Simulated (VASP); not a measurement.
# RbLa2Cl2 (P-3m1) in VASP: a series of runs

RbLa2Cl2 is run at these levels: PBE; tasks: single point, relaxation of cell and atoms.

Program: VASP 6.6.1. These are calculated values, not measurements. Logs are shortened: lines on timing, memory, paths and dates and some standing lists are left out, and cuts for length are marked.

## 1. The cell of the first run

Symmetry: P-3m1, No. 164, trigonal system. Conventional cell: a = 4.888 Å, b = 4.888 Å, c = 10.220 Å, α = 90.00°, β = 90.00°, γ = 120.00°. Rb (site symmetry -3m) has 6 Cl at 4.45 Å and 6 La at 4.79 Å and 6 Rb at 4.89 Å within 5.8 Å. Within 3.8 Å of La (site symmetry 3m) lie 4 Cl at 2.86 to 2.91 Å and 3 La at 3.75 Å. Within 3.8 Å of Cl (site symmetry 3m) lie 4 La at 2.86 to 2.91 Å.

The cell was generated, and may not be a known phase.

## 2. Single point, PBE

Input file INCAR:

```
ALGO = Normal
EDIFF = 1E-6
ENCUT = 520
GGA = PE
ISIF = 2
ISMEAR = 0
LASPH = T
LCHARG = F
LREAL = F
LWAVE = F
NBANDS = 30
NELM = 80
PREC = Accurate
SIGMA = 0.1
```

Input file KPOINTS:

```
k-points
0
Gamma
  6 6 2
```

Input file POSCAR:

```
RbLa2Cl2
1.0
    4.8875008068     -0.0000000028      0.0000000000
   -2.4437504010      4.2326998611      0.0000000000
    0.0000000000      0.0000000000     10.2204501052
Rb La Cl
1 2 2
Direct
    0.0000000000      0.0000000000      0.0000000000
    0.3333333333      0.6666666667      0.6211921757
    0.6666666667      0.3333333333      0.3788078243
    0.6666666667      0.3333333333      0.6637169143
    0.3333333333      0.6666666667      0.3362830857
```

Potentials or basis: VASP PAW PBE potentials, release 64 (Rb_sv, La, Cl).

Command:

```sh
$ cat potpaw_PBE.64/Rb_sv/POTCAR potpaw_PBE.64/La/POTCAR potpaw_PBE.64/Cl/POTCAR > POTCAR
$ mpirun -np 1 vasp_std > vasp.out
```

OUTCAR:

```text
EDIFF = 1E-6
   ENCUT = 520
   GGA = PE
   ISIF = 2
   ISMEAR = 0
   LASPH = T
   LREAL = F
   NELM = 80
   PREC = Accurate

 ion  position               nearest neighbor table
   1  0.000  0.000  0.000-
   2  0.333  0.667  0.621-   4 2.86   4 2.86   4 2.86   5 2.91
   3  0.667  0.333  0.379-   5 2.86   5 2.86   5 2.86   4 2.91
   4  0.667  0.333  0.664-   2 2.86   2 2.86   2 2.86   3 2.91
   5  0.333  0.667  0.336-   3 2.86   3 2.86   3 2.86   2 2.91

  LATTYP: Found a hexagonal cell.
 ALAT       =     4.8875008068
 C/A-ratio  =     2.0911403413

  Lattice vectors:

 A1 = (   4.8875008068,  -0.0000000028,   0.0000000000)
 A2 = (  -2.4437504010,   4.2326998611,   0.0000000000)
 A3 = (   0.0000000000,   0.0000000000,  10.2204501052)

Analysis of symmetry for initial positions (statically):
=====================================================================
 Subroutine PRICEL returns:
 Original cell was already a primitive cell.

 Routine SETGRP: Setting up the symmetry group for a
 hexagonal supercell.

 Subroutine GETGRP returns: Found 12 space group operations
 (whereof 12 operations were pure point group operations)
 out of a pool of 24 trial point group operations.

The static configuration has the point symmetry D_3d.

Analysis of symmetry for dynamics (positions and initial velocities):
=====================================================================
 Subroutine PRICEL returns:
 Original cell was already a primitive cell.

 Routine SETGRP: Setting up the symmetry group for a
 hexagonal supercell.

 Subroutine GETGRP returns: Found 12 space group operations
 (whereof 12 operations were pure point group operations)
 out of a pool of 24 trial point group operations.

The dynamic configuration has the point symmetry D_3d.

 Subroutine INISYM returns: Found 12 space group operations
 (whereof 12 operations are pure point group operations),
 and found     1 'primitive' translations

----------------------------------------------------------------------------------------

                                     Primitive cell

  volume of cell :     211.4338

  direct lattice vectors                    reciprocal lattice vectors
     4.887500807 -0.000000003  0.000000000     0.204603547  0.118127913  0.000000000
    -2.443750401  4.232699861  0.000000000     0.000000000  0.236255826  0.000000000
     0.000000000  0.000000000 10.220450105     0.000000000  0.000000000  0.097843049

  length of vectors
     4.887500807  4.887500807 10.220450105     0.236255826  0.236255826  0.097843049

  position of ions in fractional coordinates (direct lattice)
     0.000000000  0.000000000  0.000000000
     0.333333333  0.666666667  0.621192176
     0.666666667  0.333333333  0.378807824
     0.666666667  0.333333333  0.663716914
     0.333333333  0.666666667  0.336283086

  ion indices of the primitive-cell ions
   primitive index   ion index
                 1           1
                 2           2
                 3           3
                 4           4
                 5           5

----------------------------------------------------------------------------------------

 KPOINTS: k-points

Automatic generation of k-mesh.
 Grid dimensions read from file:
 generate k-points for:    6    6    2

 Generating k-lattice:

  Cartesian coordinates                     Fractional coordinates (reciprocal lattice)
     0.034100591  0.019687985  0.000000000     0.166666667 -0.000000000  0.000000000
     0.000000000  0.039375971  0.000000000     0.000000000  0.166666667  0.000000000
     0.000000000  0.000000000  0.048921524     0.000000000  0.000000000  0.500000000

  Length of vectors
     0.039375971  0.039375971  0.048921524

  Shift w.r.t. Gamma in fractional coordinates (k-lattice)
     0.000000000  0.000000000  0.000000000

 Subroutine IBZKPT returns following result:
 ===========================================

 Found     14 irreducible k-points:

 Following reciprocal coordinates:
            Coordinates               Weight
  0.000000  0.000000  0.000000      1.000000
  0.166667 -0.000000  0.000000      6.000000
  0.333333 -0.000000  0.000000      6.000000
  0.500000 -0.000000  0.000000      3.000000
  0.166667  0.166667  0.000000      6.000000
  0.333333  0.166667  0.000000     12.000000
  0.333333  0.333333  0.000000      2.000000
  0.000000  0.000000  0.500000      1.000000
  0.166667 -0.000000  0.500000      6.000000
  0.333333 -0.000000  0.500000      6.000000
  0.500000 -0.000000  0.500000      3.000000
  0.166667  0.166667  0.500000      6.000000
  0.333333  0.166667  0.500000     12.000000
  0.333333  0.333333  0.500000      2.000000
   k-points           NKPTS =     14   k-points in BZ     NKDIM =     14   number of bands    NBANDS=     30
   number of dos      NEDOS =    301   number of ions     NIONS =      5
   total plane-waves  NPLWV = 103680
   dimension x,y,z NGX =    36 NGY =   36 NGZ =   80
   dimension x,y,z NGXF=    72 NGYF=   72 NGZF=  160
   ions per type =               1   2   2
   NGX,Y,Z   is equivalent  to a cutoff of  12.25, 12.25, 13.01 a.u.
   NGXF,Y,Z  is equivalent  to a cutoff of  24.49, 24.49, 26.03 a.u.
 SYSTEM =  unknown system
   PREC   = accura    normal or accurate (medium, high low for compatibility)
   ISTART =      0    job   : 0-new  1-cont  2-samecut
   ICHARG =      2    charge: 1-file 2-atom 10-const
   ISPIN  =      1    spin polarized calculation?
   LNONCOLLINEAR =      F non collinear calculations
   LSORBIT =      F    spin-orbit coupling
   LASPH  =      T    aspherical Exc in radial PAW
   ENCUT  =  520.0 eV  38.22 Ry    6.18 a.u.   9.09  9.09 19.00*2*pi/ulx,y,z
   NELM   =     80;   NELMIN=  2; NELMDL= -5     # of ELM steps
   EDIFF  = 0.1E-05   stopping-criterion for ELM
   LREAL  =      F    real-space projection
   EDIFFG = 0.1E-04   stopping-criterion for IOM
   NSW    =      0    number of steps for IOM
   IBRION =     -1    ionic relax: 0-MD 1-quasi-New 2-CG
   NFREE  =      0    steps in history (QN), initial steepest desc. (CG)
   ISIF   =      2    stress and relaxation
   ISYM   =      2    0-nonsym 1-usesym 2-fastsym
   POTIM  = 0.5000    time-step for ionic-motion
   TEBEG  =    0.0;   TEEND  =   0.0 temperature during run
   PSTRESS=    0.0 pullay stress
   NELECT =      45.0000    total number of electrons
   NUPDOWN=      -1.0000    fix difference up-down
   EMIN   =  10.00;   EMAX   =-10.00  energy-range for DOS
   EFERMI =   0.00;   METHOD = LEGACY
   ISMEAR =     0;   SIGMA  =   0.10  broadening in eV -4-tet -1-fermi 0-gaus
   EFERMI_NEDOS =   21; number of points for ismear=-14 and -15
   IALGO  =     38    algorithm
   IMIX   =      4    mixing-type and parameters
     AMIX     =   0.40;   BMIX     =  1.00
     AMIX_MAG =   1.60;   BMIX_MAG =  1.00
  volume/ion in A,a.u.               =      42.29       285.37
  Fermi-wavevector in a.u.,A,eV,Ry     =   0.977434  1.847083 12.998703  0.955378
  Thomas-Fermi vector in A             =   2.108131
   LORBIT       =      0    0 simple, 1 ext, 2 COOP (PROOUT), +10 PAW based schemes
   GGA     = PE    functional components
   LHFCALC =     F    Hartree Fock is set to
   AEXX    =    0.0000 exact exchange contribution
   IVDW    =     0    specifies the selected vdW correction
   LEPSILON=     F    determine dielectric tensor
   LRPA    =     F    only Hartree local field effects (RPA)
 non-spin polarized calculation
 Gauss-broadening in eV      SIGMA  =   0.10
  energy-cutoff  :      520.00
  volume of cell :      211.43
 maximum number of plane-waves:      5742
   NGX = 19   NGY = 19   NGZ = 39

 number of electron      45.0000002 magnetization

 Free energy of the ion-electron system (eV)
  ---------------------------------------------------
  ext. energy  EPLUGINS =         0.00000000
  ---------------------------------------------------
  free energy    TOTEN  =       -19.20146897 eV

  energy without entropy =      -19.16617912  energy(sigma->0) =      -19.18382404

 E-fermi :   4.1968     XC(G=0):  -7.6258

 val. band max:        4.1613796649   @ k =   0.1667   0.1667   0.5000
 cond. band min:       4.2197336768   @ k =   0.0000   0.0000   0.0000
 fundamental gap:      0.0583540119
 Fermi energy:         4.1967665634

 k-point     1 :       0.0000    0.0000    0.0000
  band No.  band energies     occupation
      1     -29.3814      2.00000
      2     -29.2760      2.00000
      3     -24.5919      2.00000
      4     -14.1554      2.00000
      5     -13.8182      2.00000
      6     -13.2315      2.00000
[... 22 lines left out ...]
     29       5.4245      0.00000
     30       5.4651      0.00000

 k-point     2 :       0.1667   -0.0000    0.0000
  band No.  band energies     occupation
      1     -29.3729      2.00000
      2     -29.2799      2.00000
      3     -24.5909      2.00000
      4     -14.3671      2.00000
      5     -14.1052      2.00000
      6     -13.2546      2.00000
[... 22 lines left out ...]
     29       5.4355      0.00000
     30       5.4486      0.00000

 k-point     3 :       0.3333   -0.0000    0.0000
  band No.  band energies     occupation
      1     -29.3524      2.00000
      2     -29.2915      2.00000
      3     -24.5888      2.00000
      4     -14.6416      2.00000
      5     -14.4824      2.00000
      6     -13.2975      2.00000
[... 22 lines left out ...]
     29       5.3726      0.00000
     30       5.4320      0.00000

 k-point     4 :       0.5000   -0.0000    0.0000
  band No.  band energies     occupation
      1     -29.3373      2.00000
      2     -29.3021      2.00000
      3     -24.5878      2.00000
      4     -14.7399      2.00000
      5     -14.6367      2.00000
      6     -13.3178      2.00000
[... 286 lines left out ...]
     29       5.4095      0.00000
     30       5.4517      0.00000

 k-point    13 :       0.3333    0.1667    0.5000
  band No.  band energies     occupation
      1     -29.3373      2.00000
      2     -29.3021      2.00000
      3     -24.5878      2.00000
      4     -14.7290      2.00000
      5     -14.6366      2.00000
      6     -13.3510      2.00000
[... 22 lines left out ...]
     29       5.3203      0.00000
     30       5.3856      0.00000

 k-point    14 :       0.3333    0.3333    0.5000
  band No.  band energies     occupation
      1     -29.3186      2.00000
      2     -29.3186      2.00000
      3     -24.5873      2.00000
      4     -14.7347      2.00000
      5     -14.7347      2.00000
      6     -13.3925      2.00000
[... 22 lines left out ...]
     29       5.3374      0.00000
     30       5.3413      0.00000

------------------------ aborting loop because EDIFF is reached ----------------------------------------

  FORCE on cell =-STRESS in cart. coord.  units (eV):
  Direction    XX          YY          ZZ          XY          YZ          ZX
  --------------------------------------------------------------------------------------
  -------------------------------------------------------------------------------------
  Total       -0.0362185     -0.0362185      0.3203574      0.0000000      0.0000000     -0.0000000
  in kB       -0.2744520     -0.2744520      2.4275656      0.0000000      0.0000000     -0.0000000
  external PRESSURE =       0.6262205 kB  Pullay stress =       0.0000000 kB

 VOLUME and BASIS-vectors are now :
 -----------------------------------------------------------------------------
  energy-cutoff  :      520.00
  volume of cell :      211.43
      direct lattice vectors                 reciprocal lattice vectors
     4.887500807 -0.000000003  0.000000000     0.204603547  0.118127913  0.000000000
    -2.443750401  4.232699861  0.000000000     0.000000000  0.236255826  0.000000000
     0.000000000  0.000000000 10.220450105     0.000000000  0.000000000  0.097843049

 POSITION                                       TOTAL-FORCE (eV/Angst)
 -----------------------------------------------------------------------------------
      0.00000      0.00000      0.00000         0.000000     -0.000000      0.000000
      0.00000      2.82180      6.34886         0.000000     -0.000000     -0.008345
      2.44375      1.41090      3.87159        -0.000000      0.000000      0.008345
      2.44375      1.41090      6.78349        -0.000000      0.000000     -0.006418
      0.00000      2.82180      3.43696         0.000000     -0.000000      0.006418
 -----------------------------------------------------------------------------------
    total drift:                               -0.000000      0.000000     -0.000000

  FREE ENERGIE OF THE ION-ELECTRON SYSTEM (eV)
  ---------------------------------------------------
  free  energy   TOTEN  =       -19.2014689702 eV

  energy  without entropy=      -19.1661791155  energy(sigma->0) =      -19.18382404
```

Wall time 2.6 min (1 thread of Intel Xeon Platinum 8259CL at 2.50GHz (Skylake/Cascade Lake), shared host); peak memory 0.37 GiB.

What came out:

```yaml
Free_energy: -19.2015 eV
Pressure: 0.1 GPa
Largest_force: 0.008 eV/Å
Band_gap_on_the_k_mesh: zero (an odd number of electrons rules out a gap without spin polarisation)
```

Forces in eV/Å, atoms in the order of the input:
```
Rb   0.000  0.000  0.000
La   0.000  0.000 -0.008
La   0.000  0.000  0.008
Cl   0.000  0.000 -0.006
Cl   0.000  0.000  0.006
```

Stress tensor (GPa, compression positive):
```
-0.03  0.00  0.00
 0.00 -0.03  0.00
 0.00  0.00  0.24
```

Caveat: spin-orbit coupling is left out, which moves the levels of the heavy elements.

## 3. Relaxation of cell and atoms, PBE

This run uses another cell than the first one, of 38.35 Å³/atom.

Input file INCAR:

```
SYSTEM = RbLa2Cl2
PREC = Accurate
ENCUT = 600
EDIFF = 1E-6
ISMEAR = 0
SIGMA = 0.1
LREAL = .FALSE.
LASPH = .TRUE.
NELM = 80
ALGO = Normal
ISIF = 3
LWAVE = .FALSE.
LCHARG = .FALSE.
GGA = PE
IBRION = 2
NSW = 90
EDIFFG = -0.04
```

Input file KPOINTS:

```
regular mesh
0
G
  6 6 2
  0 0 0
```

Input file POSCAR:

```
RbLa2Cl2
1.0
    5.1247111300      0.0000000000      0.0000000000
   -2.5623555600      4.4381300200      0.0000000000
    0.0000000000      0.0000000000      8.4309407700
Rb La Cl
1 2 2
Direct
    0.0000000000      0.0000000000      0.0000000000
    0.3333333300      0.6666666700      0.6308000100
    0.6666666700      0.3333333300      0.3691999900
    0.6666666700      0.3333333300      0.7471000000
    0.3333333300      0.6666666700      0.2529000000
```

Potentials or basis: VASP PAW PBE potentials, release 64 (Rb_sv, La, Cl).

Command:

```sh
$ cat potpaw_PBE.64/Rb_sv/POTCAR potpaw_PBE.64/La/POTCAR potpaw_PBE.64/Cl/POTCAR > POTCAR
$ mpirun -np 1 vasp_std > vasp.out
```

Wall time 67 min (1 thread of Intel Xeon Platinum 8259CL at 2.50GHz (Skylake/Cascade Lake), shared host); peak memory 0.46 GiB.

It converged, with:

```yaml
Free_energy: -19.2019 eV
Relaxed_volume: 44.18 Å³/atom
Relaxed_cell: a = 4.885 Å, b = 4.885 Å, c = 10.690 Å, α = 90.00°, β = 90.00°, γ = 120.00°
Space_group_after_relaxing_to_0.1_Å: P-3m1 (No. 164)
Energy_gained_by_relaxing: 119.9 meV/atom
Ionic_steps: 38
Pressure_after_relaxing: -0.1 GPa
Largest_force_after_relaxing: 0.033 eV/Å
Band_gap_on_the_k_mesh: zero (an odd number of electrons rules out a gap without spin polarisation)
```

Forces in eV/Å, atoms in the order of the input:
```
Rb   0.000  0.000  0.000
La   0.000  0.000 -0.018
La   0.000  0.000  0.018
Cl   0.000  0.000  0.033
Cl   0.000  0.000 -0.033
```

Step by step:
```
step  energy change (eV)  largest force (eV/Å)  pressure (GPa)  volume (Å³)
   1              0.0000                0.4425           -2.29       191.75
   2             -0.1733                0.2870           -0.70       176.91
   3             -0.1897                0.2023            0.09       171.68
   4             -0.1898                0.1945            0.14       171.29
   5             -0.1952                0.1920            0.14       171.79
   6             -0.2095                0.1779            0.18       173.28
   7             -0.2287                0.3197            0.32       176.28
   8             -0.2069                0.9306            0.73       182.36
   9             -0.2316                0.4704            0.42       177.77
  10             -0.2334                0.4767            0.42       178.01
  11             -0.2390                0.4930            0.40       178.73
  12             -0.2503                0.5223            0.36       180.18
  13             -0.2719                0.5719            0.28       183.09
  14             -0.3090                0.6724            0.14       188.93
  15             -0.3660                0.9099            0.07       200.77
  16             -0.2587                1.5198            0.54       225.02
  17             -0.3563                1.1959            0.31       209.40
  18             -0.3722                1.1612            0.25       211.14
  19             -0.4126                1.0492            0.08       216.34
  20             -0.4590                0.8246           -0.16       226.72
  21             -0.4184                0.6659           -0.36       247.44
  22             -0.4501                0.6886           -0.22       237.36
  23             -0.4872                0.5767           -0.26       236.09
  24             -0.5620                0.2873           -0.25       232.28
  25             -0.5687                0.1812            0.08       224.69
  26             -0.5873                0.0453           -0.14       228.07
  27             -0.5874                0.0550           -0.14       228.28
  28             -0.5873                0.0634           -0.16       228.46
  29             -0.5882                0.0694           -0.11       227.82
  30             -0.5898                0.0890            0.05       225.90
  31             -0.5899                0.0988            0.13       224.95
  32             -0.5907                0.0964            0.13       224.72
  33             -0.5929                0.0910            0.11       224.03
  34             -0.5960                0.0790            0.09       222.63
  35             -0.5967                0.1236            0.06       219.81
  36             -0.5972                0.1028            0.07       220.90
  37             -0.5993                0.0437           -0.06       220.92
  38             -0.5994                0.0332           -0.08       220.92
```

Final structure:
```
Rb La Cl
1.0
     4.88513    0.00000    0.00000
    -2.44257    4.23065    0.00000
     0.00000    0.00000   10.68954
Rb La Cl
1 2 2
Cartesian
  0.0000 0.0000 0.0000
  0.0000 2.8204 6.6030
  2.4426 1.4102 4.0866
  2.4426 1.4102 6.9977
  0.0000 2.8204 3.6919
```

Levels at points of the mesh, in eV from the Fermi level:
```
           k point  band 18  band 19  band 20  band 21  band 22  band 23  band 24  band 25  band 26  band 27
(0.00, 0.00, 0.00)    -6.37    -6.34    -5.94    -1.68    -0.30     0.05     0.05     0.42     1.04     1.04
(0.50, 0.00, 0.00)    -6.11    -6.04    -5.89    -0.52    -0.23    -0.22     0.32     0.63     0.64     0.99
(0.00, 0.00, 0.50)    -6.37    -6.37    -5.93    -1.28    -0.85     0.06     0.06     0.51     0.84     1.04
(0.50, 0.00, 0.50)    -6.11    -6.05    -5.89    -0.52    -0.24     0.07     0.10     0.67     0.76     0.99
```

Caveat: the k points lie up to 0.29 Å⁻¹ apart in the final cell, too coarse for converged energies and pressures of a metal; the volume moved by over 15 % at a fixed basis, so the end points are rough; spin-orbit coupling is left out, which moves the levels of the heavy elements.

The gap in the log of VASP goes by the Fermi energy; the results here count the filled bands.